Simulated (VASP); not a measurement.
# CoSi4Ru3 (Im-3m) in VASP: notebook

CoSi4Ru3 is run at these levels: PBE; tasks: single point, relaxation of cell and atoms.

All numbers are computed with VASP 6.6.1; they aren't measurements. Logs are shortened: lines on timing, memory, paths and dates and some standing lists are left out, and cuts for length are marked.

### Step 1. The cell of the first run

Symmetry: Im-3m, No. 229, cubic system. Conventional cell: a = 5.824 Å, b = 5.824 Å, c = 5.824 Å, α = 90.00°, β = 90.00°, γ = 90.00°. Within 3.3 Å of Co (site symmetry m-3m) lie 8 Si at 2.52 Å and 6 Ru at 2.91 Å. Within 3.3 Å of Si (site symmetry -3m) lie 2 Co at 2.52 Å and 6 Ru at 2.52 Å and 6 Si at 2.91 Å. Within 3.3 Å of Ru (site symmetry 4/mmm) lie 8 Si at 2.52 Å and 2 Co at 2.91 Å and 4 Ru at 2.91 Å.

### Step 2. Single point, PBE, collinear spin, ferromagnetic start

INCAR

```
PREC = Accurate
ENCUT = 600
EDIFF = 1E-6
ISMEAR = 0
SIGMA = 0.2
LREAL = F
LASPH = T
NELM = 200
ALGO = Normal
ISIF = 2
LWAVE = F
LCHARG = F
ISPIN = 2
MAGMOM = 0.7 0 0 0 0 0 0 0
LORBIT = 11
LMAXMIX = 4
GGA = PE
NBANDS = 48
GGA_COMPAT = F
```

KPOINTS

```
regular mesh
0
Gamma
  6 6 6
```

POSCAR

```
CoSi4Ru3
1.0
   -2.9118804667      2.9118804667      2.9118804667
    2.9118804667     -2.9118804667      2.9118804667
    2.9118804667      2.9118804667     -2.9118804667
Co Si Ru
1 4 3
Direct
    0.0000000000      1.0000000000      0.0000000000
    0.5000000000      0.5000000000      0.5000000000
    0.0000000000      0.5000000000      1.0000000000
    0.5000000000      0.0000000000      0.0000000000
    1.0000000000      1.0000000000      0.5000000000
    0.5000000000      0.0000000000      0.5000000000
    0.0000000000      0.5000000000      0.5000000000
    0.5000000000      0.5000000000      0.0000000000
```

Potentials or basis: VASP PAW PBE potentials, release 64 (Co, Si, Ru_pv).

On the command line:

```bash
> cat potpaw_PBE.64/Co/POTCAR potpaw_PBE.64/Si/POTCAR potpaw_PBE.64/Ru_pv/POTCAR > POTCAR
> mpirun -np 1 vasp_std > vasp.out
```

OUTCAR:

```text
PREC = Accurate
   ENCUT = 600
   EDIFF = 1E-6
   ISMEAR = 0
   LREAL = F
   LASPH = T
   NELM = 200
   ISIF = 2
   ISPIN = 2
   LORBIT = 11
   GGA = PE

 ion  position               nearest neighbor table
   1  0.000  0.000  0.000-   2 2.52   3 2.52   4 2.52   5 2.52   5 2.52   3 2.52   4 2.52   2 2.52
                             7 2.91   7 2.91   8 2.91   6 2.91   8 2.91   6 2.91
   2  0.500  0.500  0.500-   1 2.52   6 2.52   7 2.52   8 2.52   8 2.52   6 2.52   7 2.52   1 2.52
                             4 2.91   4 2.91   5 2.91   3 2.91   5 2.91   3 2.91
   3  0.000  0.500  0.000-   1 2.52   6 2.52   7 2.52   8 2.52   7 2.52   1 2.52   8 2.52   6 2.52
                             4 2.91   5 2.91   5 2.91   2 2.91   4 2.91   2 2.91
   4  0.500  0.000  0.000-   1 2.52   6 2.52   7 2.52   8 2.52   6 2.52   8 2.52   1 2.52   7 2.52
                             3 2.91   2 2.91   5 2.91   5 2.91   3 2.91   2 2.91
   5  0.000  0.000  0.500-   1 2.52   6 2.52   7 2.52   8 2.52   1 2.52   7 2.52   6 2.52   8 2.52
                             3 2.91   3 2.91   4 2.91   4 2.91   2 2.91   2 2.91
   6  0.500  0.000  0.500-   2 2.52   3 2.52   4 2.52   5 2.52   4 2.52   2 2.52   5 2.52   3 2.52
                             7 2.91   8 2.91   8 2.91   1 2.91   7 2.91   1 2.91
   7  0.000  0.500  0.500-   2 2.52   3 2.52   4 2.52   5 2.52   3 2.52   5 2.52   2 2.52   4 2.52
                             6 2.91   1 2.91   8 2.91   8 2.91   6 2.91   1 2.91
   8  0.500  0.500  0.000-   2 2.52   3 2.52   4 2.52   5 2.52   2 2.52   4 2.52   3 2.52   5 2.52
                             6 2.91   6 2.91   7 2.91   7 2.91   1 2.91   1 2.91

  LATTYP: Found a body centered cubic cell.
 ALAT       =     5.8237609334

  Lattice vectors:

 A1 = (  -2.9118804667,   2.9118804667,   2.9118804667)
 A2 = (   2.9118804667,  -2.9118804667,   2.9118804667)
 A3 = (   2.9118804667,   2.9118804667,  -2.9118804667)

Analysis of symmetry for initial positions (statically):
=====================================================================
 Subroutine PRICEL returns:
 Original cell was already a primitive cell.

 Routine SETGRP: Setting up the symmetry group for a
 body centered cubic supercell.

 Subroutine GETGRP returns: Found 48 space group operations
 (whereof 48 operations were pure point group operations)
 out of a pool of 48 trial point group operations.

The static configuration has the point symmetry O_h .

Analysis of symmetry for dynamics (positions and initial velocities):
=====================================================================
 Subroutine PRICEL returns:
 Original cell was already a primitive cell.

 Routine SETGRP: Setting up the symmetry group for a
 body centered cubic supercell.

 Subroutine GETGRP returns: Found 48 space group operations
 (whereof 48 operations were pure point group operations)
 out of a pool of 48 trial point group operations.

The dynamic configuration has the point symmetry O_h .

Analysis of structural, dynamic, and magnetic symmetry:
=====================================================================
 Subroutine PRICEL returns:
 Original cell was already a primitive cell.

 Routine SETGRP: Setting up the symmetry group for a
 body centered cubic supercell.

 Subroutine GETGRP returns: Found 48 space group operations
 (whereof 48 operations were pure point group operations)
 out of a pool of 48 trial point group operations.

The overall configuration has the point symmetry O_h .

 Subroutine INISYM returns: Found 48 space group operations
 (whereof 48 operations are pure point group operations),
 and found     1 'primitive' translations

----------------------------------------------------------------------------------------

                                     Primitive cell

  volume of cell :      98.7599

  direct lattice vectors                    reciprocal lattice vectors
    -2.911880467  2.911880467  2.911880467     0.000000000  0.171710345  0.171710345
     2.911880467 -2.911880467  2.911880467     0.171710345  0.000000000  0.171710345
     2.911880467  2.911880467 -2.911880467     0.171710345  0.171710345  0.000000000

  length of vectors
     5.043524914  5.043524914  5.043524914     0.242835099  0.242835099  0.242835099

  position of ions in fractional coordinates (direct lattice)
     0.000000000  0.000000000  0.000000000
     0.500000000  0.500000000  0.500000000
     0.000000000  0.500000000  0.000000000
     0.500000000  0.000000000  0.000000000
     0.000000000  0.000000000  0.500000000
     0.500000000  0.000000000  0.500000000
     0.000000000  0.500000000  0.500000000
     0.500000000  0.500000000  0.000000000

  ion indices of the primitive-cell ions
   primitive index   ion index
                 1           1
                 2           2
                 3           3
                 4           4
                 5           5
                 6           6
                 7           7
                 8           8

----------------------------------------------------------------------------------------

 KPOINTS: regular mesh

Automatic generation of k-mesh.
 Grid dimensions read from file:
 generate k-points for:    6    6    6

 Generating k-lattice:

  Cartesian coordinates                     Fractional coordinates (reciprocal lattice)
     0.000000000  0.028618391  0.028618391     0.166666667  0.000000000  0.000000000
     0.028618391  0.000000000  0.028618391     0.000000000  0.166666667  0.000000000
     0.028618391  0.028618391  0.000000000     0.000000000  0.000000000  0.166666667

  Length of vectors
     0.040472516  0.040472516  0.040472516

  Shift w.r.t. Gamma in fractional coordinates (k-lattice)
     0.000000000  0.000000000  0.000000000

 Subroutine IBZKPT returns following result:
 ===========================================

 Found     16 irreducible k-points:

 Following reciprocal coordinates:
            Coordinates               Weight
  0.000000  0.000000  0.000000      1.000000
  0.166667  0.000000  0.000000     12.000000
  0.333333  0.000000  0.000000     12.000000
  0.500000  0.000000  0.000000      6.000000
  0.166667  0.166667  0.000000     24.000000
  0.333333  0.166667  0.000000     48.000000
[... 8 lines left out ...]
  0.500000  0.500000  0.333333     12.000000
  0.500000  0.500000  0.500000      1.000000
   k-points           NKPTS =     16   k-points in BZ     NKDIM =     16   number of bands    NBANDS=     48
   number of dos      NEDOS =    301   number of ions     NIONS =      8
   total plane-waves  NPLWV =  64000
   dimension x,y,z NGX =    40 NGY =   40 NGZ =   40
   dimension x,y,z NGXF=    80 NGYF=   80 NGZF=   80
   ions per type =               1   4   3
   NGX,Y,Z   is equivalent  to a cutoff of  13.18, 13.18, 13.18 a.u.
   NGXF,Y,Z  is equivalent  to a cutoff of  26.37, 26.37, 26.37 a.u.
 SYSTEM =  unknown system
   PREC   = accura    normal or accurate (medium, high low for compatibility)
   ISTART =      0    job   : 0-new  1-cont  2-samecut
   ICHARG =      2    charge: 1-file 2-atom 10-const
   ISPIN  =      2    spin polarized calculation?
   LNONCOLLINEAR =      F non collinear calculations
   LSORBIT =      F    spin-orbit coupling
   LASPH  =      T    aspherical Exc in radial PAW
   ENCUT  =  600.0 eV  44.10 Ry    6.64 a.u.  10.07 10.07 10.07*2*pi/ulx,y,z
   NELM   =    200;   NELMIN=  2; NELMDL= -5     # of ELM steps
   EDIFF  = 0.1E-05   stopping-criterion for ELM
   LREAL  =      F    real-space projection
   EDIFFG = 0.1E-04   stopping-criterion for IOM
   NSW    =      0    number of steps for IOM
   IBRION =     -1    ionic relax: 0-MD 1-quasi-New 2-CG
   NFREE  =      0    steps in history (QN), initial steepest desc. (CG)
   ISIF   =      2    stress and relaxation
   ISYM   =      2    0-nonsym 1-usesym 2-fastsym
   POTIM  = 0.5000    time-step for ionic-motion
   TEBEG  =    0.0;   TEEND  =   0.0 temperature during run
   PSTRESS=    0.0 pullay stress
   NELECT =      67.0000    total number of electrons
   NUPDOWN=      -1.0000    fix difference up-down
   EMIN   =  10.00;   EMAX   =-10.00  energy-range for DOS
   EFERMI =   0.00;   METHOD = LEGACY
   ISMEAR =     0;   SIGMA  =   0.20  broadening in eV -4-tet -1-fermi 0-gaus
   EFERMI_NEDOS =   21; number of points for ismear=-14 and -15
   IALGO  =     38    algorithm
   IMIX   =      4    mixing-type and parameters
     AMIX     =   0.40;   BMIX     =  1.00
     AMIX_MAG =   1.60;   BMIX_MAG =  1.00
  volume/ion in A,a.u.               =      12.34        83.31
  Fermi-wavevector in a.u.,A,eV,Ry     =   1.438488  2.718348 28.153822  2.069248
  Thomas-Fermi vector in A             =   2.557449
   LORBIT       =     11    0 simple, 1 ext, 2 COOP (PROOUT), +10 PAW based schemes
   GGA     = PE    functional components
   LHFCALC =     F    Hartree Fock is set to
   AEXX    =    0.0000 exact exchange contribution
   IVDW    =     0    specifies the selected vdW correction
   LEPSILON=     F    determine dielectric tensor
   LRPA    =     F    only Hartree local field effects (RPA)
 spin polarized calculation
 Gauss-broadening in eV      SIGMA  =   0.20
  energy-cutoff  :      600.00
  volume of cell :       98.76
 maximum number of plane-waves:      3322
   NGX = 21   NGY = 21   NGZ = 21

 number of electron      67.0000019 magnetization       0.0013073

 number of electron      67.0000019 magnetization      -0.0004038

 Free energy of the ion-electron system (eV)
  ---------------------------------------------------
  ext. energy  EPLUGINS =         0.00000000
  ---------------------------------------------------
  free energy    TOTEN  =       -60.59270885 eV

  energy without entropy =      -60.50233760  energy(sigma->0) =      -60.54752323

 E-fermi :  13.0222     XC(G=0): -13.0211

 val. band max:       13.0214445024   @ k =   0.5000   0.5000   0.1667
 cond. band min:      13.0464515625   @ k =  -0.3333   0.3333   0.1667
 fundamental gap:      0.0250070602
 Fermi energy:        13.0222262452

 spin component 1

 k-point     1 :       0.0000    0.0000    0.0000
  band No.  band energies     occupation
      1     -30.3511      1.00000
      2     -30.3511      1.00000
      3     -30.3511      1.00000
      4     -30.1343      1.00000
      5     -30.1343      1.00000
      6     -30.1343      1.00000
[... 37 lines left out ...]
     44      16.7000      0.00000
     45      16.7000      0.00000
[... 678 lines left out ...]
      4     -30.1265      1.00000
      5     -30.1265      1.00000
      6     -30.1265      1.00000
[... 37 lines left out ...]
     44      18.5548      0.00000
     45      18.5548      0.00000
 Fermi energy:        13.0222262452

 spin component 2

 k-point     1 :       0.0000    0.0000    0.0000
  band No.  band energies     occupation
      1     -30.3511      1.00000
      2     -30.3511      1.00000
      3     -30.3511      1.00000
      4     -30.1343      1.00000
      5     -30.1343      1.00000
      6     -30.1343      1.00000
[... 37 lines left out ...]
     44      16.6999      0.00000
     45      16.6999      0.00000
[... 678 lines left out ...]
      4     -30.1266      1.00000
      5     -30.1266      1.00000
      6     -30.1266      1.00000
[... 37 lines left out ...]
     44      18.5548      0.00000
     45      18.5548      0.00000
 [bands above 45 left out]

------------------------ aborting loop because EDIFF is reached ----------------------------------------

  FORCE on cell =-STRESS in cart. coord.  units (eV):
  Direction    XX          YY          ZZ          XY          YZ          ZX
  --------------------------------------------------------------------------------------
  -------------------------------------------------------------------------------------
  Total       -0.2951053     -0.2951053     -0.2951053      0.0000000      0.0000000     -0.0000000
  in kB       -4.7874801     -4.7874801     -4.7874801      0.0000000      0.0000000     -0.0000000
  external PRESSURE =      -4.7874801 kB  Pullay stress =       0.0000000 kB

 VOLUME and BASIS-vectors are now :
 -----------------------------------------------------------------------------
  energy-cutoff  :      600.00
  volume of cell :       98.76
      direct lattice vectors                 reciprocal lattice vectors
    -2.911880467  2.911880467  2.911880467     0.000000000  0.171710345  0.171710345
     2.911880467 -2.911880467  2.911880467     0.171710345  0.000000000  0.171710345
     2.911880467  2.911880467 -2.911880467     0.171710345  0.171710345  0.000000000

 POSITION                                       TOTAL-FORCE (eV/Angst)
 -----------------------------------------------------------------------------------
      0.00000      0.00000      0.00000        -0.000000      0.000000     -0.000000
      1.45594      1.45594      1.45594        -0.000000      0.000000     -0.000000
      1.45594     -1.45594      1.45594        -0.000000      0.000000     -0.000000
     -1.45594      1.45594      1.45594        -0.000000      0.000000     -0.000000
      1.45594      1.45594     -1.45594        -0.000000      0.000000     -0.000000
      0.00000      2.91188      0.00000         0.000000     -0.000000      0.000000
      2.91188      0.00000      0.00000         0.000000     -0.000000      0.000000
      0.00000      0.00000      2.91188        -0.000000     -0.000000     -0.000000
 -----------------------------------------------------------------------------------
    total drift:                               -0.000000     -0.000000      0.000000

  FREE ENERGIE OF THE ION-ELECTRON SYSTEM (eV)
  ---------------------------------------------------
  free  energy   TOTEN  =       -60.5927088534 eV

  energy  without entropy=      -60.5023375990  energy(sigma->0) =      -60.54752323

 total charge

# of ion       s       p       d       tot
------------------------------------------
    1        0.379   0.495   7.482   8.357
    2        0.734   0.826   0.000   1.560
    3        0.734   0.826   0.000   1.560
    4        0.734   0.826   0.000   1.560
    5        0.734   0.826   0.000   1.560
    6        0.335   6.306   6.244  12.885
    7        0.335   6.306   6.244  12.885
    8        0.335   6.306   6.244  12.885
--------------------------------------------------
tot          4.320  22.719  26.214  53.253

 magnetization (x)

# of ion       s       p       d       tot
------------------------------------------
    1       -0.000  -0.000  -0.000  -0.000
    2       -0.000  -0.000   0.000  -0.000
    3       -0.000  -0.000   0.000  -0.000
    4       -0.000  -0.000   0.000  -0.000
    5       -0.000  -0.000   0.000  -0.000
    6        0.000   0.000  -0.000  -0.000
    7        0.000   0.000  -0.000  -0.000
    8        0.000   0.000  -0.000  -0.000
--------------------------------------------------
tot         -0.000  -0.000  -0.000  -0.001
```

It took 7.6 min on 1 thread of Oxide Virtual Turin-like, shared host; peak memory 0.34 GiB.

What came out:

| Quantity | Value |
| --- | --- |
| Free energy | -60.5927 eV |
| Pressure | -0.5 GPa |
| Net moment | 0.00 μB per cell |
| Valence electrons inside the program's atomic spheres | Co 8.36; Si 1.56; Ru 12.88 |

Levels at points of the mesh, in eV from the Fermi level:
Spin up:
| k point | band 30 | band 31 | band 32 | band 33 | band 34 | band 35 | band 36 | band 37 |
| --- | --- | --- | --- | --- | --- | --- | --- | --- |
| (0.00, 0.00, 0.00) | -2.29 | -1.20 | -1.20 | -1.20 | -0.21 | -0.21 | 0.43 | 2.44 |
| (0.50, 0.00, 0.00) | -1.96 | -1.75 | -1.42 | -1.26 | 0.18 | 0.50 | 1.09 | 1.15 |
| (0.50, 0.50, 0.50) | -0.96 | -0.96 | -0.22 | -0.22 | 0.74 | 0.74 | 0.91 | 2.23 |
Spin down:
| k point | band 31 | band 32 | band 33 | band 34 | band 35 | band 36 |
| --- | --- | --- | --- | --- | --- | --- |
| (0.00, 0.00, 0.00) | -1.20 | -1.20 | -1.20 | -0.21 | -0.21 | 0.43 |
| (0.50, 0.00, 0.00) | -1.75 | -1.42 | -1.26 | 0.18 | 0.50 | 1.09 |
| (0.50, 0.50, 0.50) | -0.96 | -0.22 | -0.22 | 0.74 | 0.74 | 0.91 |

Caveat: the moments typed at the start vanished in this run.

(Part 1 of 2 ends here.)
